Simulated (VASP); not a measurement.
# Ru6F in VASP: single point with PBE

Aim: the single point of Ru6F with PBE.

All numbers are computed with VASP 6.6.1; they aren't measurements. Logs are shortened: lines on timing, memory, paths and dates and some standing lists are left out, and cuts for length are marked.

### 1 The cell of the first run

The cell holds a slab with vacuum, 7 atoms: a = 2.720 Å, b = 4.297 Å, c = 20.838 Å, α = 90.00°, β = 90.00°, γ = 90.00°.

### 2 Single point, PBE

Input file INCAR:

```
PREC = Accurate ; ENCUT = 520
EDIFF = 1E-6 ; ISMEAR = 0
SIGMA = 0.1 ; LREAL = False
LASPH = True ; NELM = 60
ALGO = Normal ; ISIF = 2
LWAVE = False ; LCHARG = False
LDIPOL = True ; IDIPOL = 3
DIPOL = 0.5 0.5 0.353 ; GGA = PE
NBANDS = 54
```

Input file KPOINTS:

```
regular mesh
0
Gamma
  10 6 1
```

Input file POSCAR:

```
Ru6F
1.0
    2.7197977462      0.0000000000      0.0000000000
    0.0000000000      4.2966597640      0.0000000000
    0.0000000000      0.0000000000     20.8383397922
Ru F
6 1
Direct
    0.0000000000      0.7500000000      0.1919538716
    0.5000000000      0.2500000000      0.2296314404
    0.5000000000      0.7500000000      0.3049865779
    0.0000000000      0.2500000000      0.3407382308
    0.0000000000      0.7500000000      0.4168575090
    0.5000000000      0.2500000000      0.4481326193
    0.5000000000      0.2500000000      0.5380171121
```

Potentials or basis: VASP PAW PBE potentials, release 64 (Ru_pv, F).

Launch:

```
$ cat potpaw_PBE.64/Ru_pv/POTCAR potpaw_PBE.64/F/POTCAR > POTCAR
$ mpirun -np 1 vasp_std > vasp.out
```

OUTCAR:

```text
PREC = Accurate
   ENCUT = 520
   EDIFF = 1E-6
   ISMEAR = 0
   LREAL = False
   LASPH = True
   NELM = 60
   ISIF = 2
   GGA = PE

 ion  position               nearest neighbor table
   1  0.000  0.750  0.192-   2 2.66   2 2.66   2 2.66   2 2.66   3 2.72   3 2.72
   2  0.500  0.250  0.230-   3 2.66   3 2.66   1 2.66   1 2.66   1 2.66   1 2.66   4 2.69   4 2.69

   3  0.500  0.750  0.305-   4 2.65   4 2.65   4 2.65   4 2.65   2 2.66   2 2.66   5 2.70   5 2.70
                             1 2.72   1 2.72
   4  0.000  0.250  0.341-   6 2.62   6 2.62   3 2.65   3 2.65   3 2.65   3 2.65   5 2.67   5 2.67
                             2 2.69   2 2.69
   5  0.000  0.750  0.417-   6 2.62   6 2.62   6 2.62   6 2.62   4 2.67   4 2.67   3 2.70   3 2.70

   6  0.500  0.250  0.448-   7 1.87   4 2.62   4 2.62   5 2.62   5 2.62   5 2.62   5 2.62
   7  0.500  0.250  0.538-   6 1.87

  LATTYP: Found a simple orthorhombic cell.
 ALAT       =     2.7197977462
 B/A-ratio  =     1.5797717937
 C/A-ratio  =     7.6617240460

  Lattice vectors:

 A1 = (   2.7197977462,   0.0000000000,   0.0000000000)
 A2 = (   0.0000000000,   4.2966597640,   0.0000000000)
 A3 = (   0.0000000000,   0.0000000000,  20.8383397922)

Analysis of symmetry for initial positions (statically):
=====================================================================
 Subroutine PRICEL returns:
 Original cell was already a primitive cell.

 Routine SETGRP: Setting up the symmetry group for a
 simple orthorhombic supercell.

 Subroutine GETGRP returns: Found  4 space group operations
 (whereof  2 operations were pure point group operations)
 out of a pool of  8 trial point group operations.

The static configuration has the point symmetry C_1h.
 The point group associated with its full space group is C_2v.

Analysis of symmetry for dynamics (positions and initial velocities):
=====================================================================
 Subroutine PRICEL returns:
 Original cell was already a primitive cell.

 Routine SETGRP: Setting up the symmetry group for a
 simple orthorhombic supercell.

 Subroutine GETGRP returns: Found  4 space group operations
 (whereof  2 operations were pure point group operations)
 out of a pool of  8 trial point group operations.

The dynamic configuration has the point symmetry C_1h.
 The point group associated with its full space group is C_2v.

 Subroutine INISYM returns: Found  4 space group operations
 (whereof  2 operations are pure point group operations),
 and found     1 'primitive' translations

----------------------------------------------------------------------------------------

                                     Primitive cell

  volume of cell :     243.5178

  direct lattice vectors                    reciprocal lattice vectors
     2.719797746  0.000000000  0.000000000     0.367674398  0.000000000  0.000000000
     0.000000000  4.296659764  0.000000000     0.000000000  0.232738931  0.000000000
     0.000000000  0.000000000 20.838339792     0.000000000  0.000000000  0.047988468

  length of vectors
     2.719797746  4.296659764 20.838339792     0.367674398  0.232738931  0.047988468

  position of ions in fractional coordinates (direct lattice)
     0.000000000  0.750000000  0.191953872
     0.500000000  0.250000000  0.229631440
     0.500000000  0.750000000  0.304986578
     0.000000000  0.250000000  0.340738231
     0.000000000  0.750000000  0.416857509
     0.500000000  0.250000000  0.448132619
     0.500000000  0.250000000  0.538017112

  ion indices of the primitive-cell ions
   primitive index   ion index
                 1           1
                 2           2
                 3           3
                 4           4
                 5           5
                 6           6
                 7           7

----------------------------------------------------------------------------------------

 KPOINTS: regular mesh

Automatic generation of k-mesh.
 Grid dimensions read from file:
 generate k-points for:   10    6    1

 Generating k-lattice:

  Cartesian coordinates                     Fractional coordinates (reciprocal lattice)
     0.036767440  0.000000000  0.000000000     0.100000000  0.000000000  0.000000000
     0.000000000  0.038789822  0.000000000     0.000000000  0.166666667  0.000000000
     0.000000000  0.000000000  0.047988468     0.000000000  0.000000000  1.000000000

  Length of vectors
     0.036767440  0.038789822  0.047988468

  Shift w.r.t. Gamma in fractional coordinates (k-lattice)
     0.000000000  0.000000000  0.000000000

 Subroutine IBZKPT returns following result:
 ===========================================

 Found     24 irreducible k-points:

 Following reciprocal coordinates:
            Coordinates               Weight
  0.000000  0.000000  0.000000      1.000000
  0.100000  0.000000  0.000000      2.000000
  0.200000  0.000000  0.000000      2.000000
  0.300000  0.000000  0.000000      2.000000
  0.400000  0.000000  0.000000      2.000000
  0.500000  0.000000  0.000000      1.000000
[... 16 lines left out ...]
  0.400000  0.500000  0.000000      2.000000
  0.500000  0.500000  0.000000      1.000000
   k-points           NKPTS =     24   k-points in BZ     NKDIM =     24   number of bands    NBANDS=     54
   number of dos      NEDOS =    301   number of ions     NIONS =      7
   total plane-waves  NPLWV = 102400
   dimension x,y,z NGX =    20 NGY =   32 NGZ =  160
   dimension x,y,z NGXF=    40 NGYF=   64 NGZF=  320
   ions per type =               6   1
   NGX,Y,Z   is equivalent  to a cutoff of  12.22, 12.38, 12.76 a.u.
   NGXF,Y,Z  is equivalent  to a cutoff of  24.45, 24.76, 25.53 a.u.
 SYSTEM =  unknown system
   PREC   = accura    normal or accurate (medium, high low for compatibility)
   ISTART =      0    job   : 0-new  1-cont  2-samecut
   ICHARG =      2    charge: 1-file 2-atom 10-const
   ISPIN  =      1    spin polarized calculation?
   LNONCOLLINEAR =      F non collinear calculations
   LSORBIT =      F    spin-orbit coupling
   LASPH  =      T    aspherical Exc in radial PAW
   ENCUT  =  520.0 eV  38.22 Ry    6.18 a.u.   5.06  7.99 38.75*2*pi/ulx,y,z
   NELM   =     60;   NELMIN=  2; NELMDL= -5     # of ELM steps
   EDIFF  = 0.1E-05   stopping-criterion for ELM
   LREAL  =      F    real-space projection
   EDIFFG = 0.1E-04   stopping-criterion for IOM
   NSW    =      0    number of steps for IOM
   IBRION =     -1    ionic relax: 0-MD 1-quasi-New 2-CG
   NFREE  =      0    steps in history (QN), initial steepest desc. (CG)
   ISIF   =      2    stress and relaxation
   ISYM   =      2    0-nonsym 1-usesym 2-fastsym
   POTIM  = 0.5000    time-step for ionic-motion
   TEBEG  =    0.0;   TEEND  =   0.0 temperature during run
   PSTRESS=    0.0 pullay stress
   NELECT =      91.0000    total number of electrons
   NUPDOWN=      -1.0000    fix difference up-down
   EMIN   =  10.00;   EMAX   =-10.00  energy-range for DOS
   EFERMI =   0.00;   METHOD = LEGACY
   ISMEAR =     0;   SIGMA  =   0.10  broadening in eV -4-tet -1-fermi 0-gaus
   EFERMI_NEDOS =   21; number of points for ismear=-14 and -15
   IALGO  =     38    algorithm
   IMIX   =      4    mixing-type and parameters
     AMIX     =   0.40;   BMIX     =  1.00
     AMIX_MAG =   1.60;   BMIX_MAG =  1.00
  volume/ion in A,a.u.               =      34.79       234.76
  Fermi-wavevector in a.u.,A,eV,Ry     =   1.179175  2.228318 18.918283  1.390455
  Thomas-Fermi vector in A             =   2.315491
   LORBIT       =      0    0 simple, 1 ext, 2 COOP (PROOUT), +10 PAW based schemes
   GGA     = PE    functional components
   LHFCALC =     F    Hartree Fock is set to
   AEXX    =    0.0000 exact exchange contribution
   IVDW    =     0    specifies the selected vdW correction
   LEPSILON=     F    determine dielectric tensor
   LRPA    =     F    only Hartree local field effects (RPA)
 non-spin polarized calculation
 Gauss-broadening in eV      SIGMA  =   0.10
  energy-cutoff  :      520.00
  volume of cell :      243.52
 maximum number of plane-waves:      6614
   NGX = 11   NGY = 15   NGZ = 77

 dipolmoment           0.000000      0.000000     -0.128505 electrons x Angstroem

 number of electron      91.0000034 magnetization

 dipolmoment           0.000000      0.000000      0.198294 electrons x Angstroem

 Free energy of the ion-electron system (eV)
  ---------------------------------------------------
  ext. energy  EPLUGINS =         0.00000000
  ---------------------------------------------------
  free energy    TOTEN  =       -55.70028567 eV

  energy without entropy =      -55.66398301  energy(sigma->0) =      -55.68213434

 E-fermi :   0.4753     XC(G=0):  -6.0584

 val. band max:        0.4306605295   @ k =   0.5000   0.1667   0.0000
 cond. band min:       0.4759947009   @ k =   0.0000   0.0000   0.0000
 fundamental gap:      0.0453341714
 Fermi energy:         0.4753107325

 k-point     1 :       0.0000    0.0000    0.0000
  band No.  band energies     occupation
      1     -43.1943      2.00000
      2     -43.1854      2.00000
      3     -42.9906      2.00000
      4     -42.8141      2.00000
      5     -42.6471      2.00000
      6     -42.6185      2.00000
[... 46 lines left out ...]
     53       1.8894      0.00000
     54       2.2839      0.00000

 k-point     2 :       0.1000    0.0000    0.0000
  band No.  band energies     occupation
      1     -43.1844      2.00000
      2     -43.1600      2.00000
      3     -42.9697      2.00000
      4     -42.8037      2.00000
      5     -42.6567      2.00000
      6     -42.6298      2.00000
[... 46 lines left out ...]
     53       2.1621      0.00000
     54       2.2246      0.00000
[... 1195 lines left out ...]
     53       3.1571      0.00000
     54       3.3134      0.00000

 k-point    24 :       0.5000    0.5000    0.0000
  band No.  band energies     occupation
      1     -43.1984      2.00000
      2     -43.1534      2.00000
      3     -43.1105      2.00000
      4     -43.0253      2.00000
      5     -42.9273      2.00000
      6     -42.7968      2.00000
[... 46 lines left out ...]
     53       3.8376      0.00000
     54       4.1298      0.00000

------------------------ aborting loop because EDIFF is reached ----------------------------------------

 vacuum level on the upper side and lower side of the slab       (xc-potential included)         1.277        -1.709

  FORCE on cell =-STRESS in cart. coord.  units (eV):
  Direction    XX          YY          ZZ          XY          YZ          ZX
  --------------------------------------------------------------------------------------
  -------------------------------------------------------------------------------------
  Total       -2.9732364     -3.7564750      0.2840502      0.0000000      0.0000000      0.0000000
  in kB      -19.5618233    -24.7149878      1.8688522      0.0000000      0.0000000      0.0000000
  external PRESSURE =     -14.1359863 kB  Pullay stress =       0.0000000 kB

 VOLUME and BASIS-vectors are now :
 -----------------------------------------------------------------------------
  energy-cutoff  :      520.00
  volume of cell :      243.52
      direct lattice vectors                 reciprocal lattice vectors
     2.719797746  0.000000000  0.000000000     0.367674398  0.000000000  0.000000000
     0.000000000  4.296659764  0.000000000     0.000000000  0.232738931  0.000000000
     0.000000000  0.000000000 20.838339792     0.000000000  0.000000000  0.047988468

 POSITION                                       TOTAL-FORCE (eV/Angst)
 -----------------------------------------------------------------------------------
      0.00000      3.22249      4.00000         0.000000      0.000000      1.046712
      1.35990      1.07416      4.78514         0.000000      0.000000     -0.897085
      1.35990      3.22249      6.35541         0.000000      0.000000     -0.151011
      0.00000      1.07416      7.10042         0.000000      0.000000     -0.318751
      0.00000      3.22249      8.68662         0.000000      0.000000     -0.776633
      1.35990      1.07416      9.33834         0.000000      0.000000      0.981261
      1.35990      1.07416     11.21138         0.000000      0.000000      0.115508
 -----------------------------------------------------------------------------------
    total drift:                               -0.000000      0.000000     -0.000007

  FREE ENERGIE OF THE ION-ELECTRON SYSTEM (eV)
  ---------------------------------------------------
  free  energy   TOTEN  =       -55.7002856740 eV

  energy  without entropy=      -55.6639830055  energy(sigma->0) =      -55.68213434

 vacuum level on the upper side and lower side of the slab         8.041         4.973
```

Run time: 5.7 min. Hardware: 1 thread of Intel Xeon 6975P-C (Granite Rapids), shared host; peak memory 0.44 GiB.

Results:

```
Free energy            : -55.7003 eV
Largest force          : 1.047 eV/Å
Band gap on the k mesh : zero (an odd number of electrons rules out a gap without spin polarisation)
```

Forces on the atoms (eV/Å):
```
Ru   0.000  0.000  1.047
Ru   0.000  0.000 -0.897
Ru   0.000  0.000 -0.151
Ru   0.000  0.000 -0.319
Ru   0.000  0.000 -0.777
Ru   0.000  0.000  0.981
F    0.000  0.000  0.116
```

The gap in the log of VASP goes by the Fermi energy; the results here count the filled bands.